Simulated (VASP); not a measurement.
Fe:

```
Fe
1.0
    -1.45500    1.45500    1.45500
     1.45500   -1.45500    1.45500
     1.45500    1.45500   -1.45500
Fe
1
Direct
  0.00000 0.00000 0.00000
```

Base run:

```yaml
Program: VASP 6.6.1
Functional: PBE
Potentials_or_basis: VASP PAW PBE potentials, release 64 (Fe)
Cutoff: 600 eV
k_mesh: 13 × 13 × 13
Occupations: gaussian, width 0.1 eV
Spin: collinear spin, ferromagnetic start
Starting_moments: "[0.53] μB"
Fixed_moment: 0.53 μB
```

Its results: pressure -28.0 GPa; site moments Fe +0.55 μB.

Question: The run is repeated on the same cell with these changes: fixed moment from 0.53 μB to 1.06 μB; moments at the start from [0.53] to [1.06]. What comes out?

Answer: Pressure -25.4 GPa; site moments Fe +1.09 μB.

Caveats: the cell stands under tension; the total moment is fixed, so each spin has its own Fermi level and the state may be an excited one.

Of two timed runs behind this (PBE single point), the shorter took 27 s of wall time and the longer 30 s, on one MPI rank of Intel Xeon 8481C. Launch command: `mpirun -np 1 vasp_std > vasp.out`. The hosts were shared with other jobs.
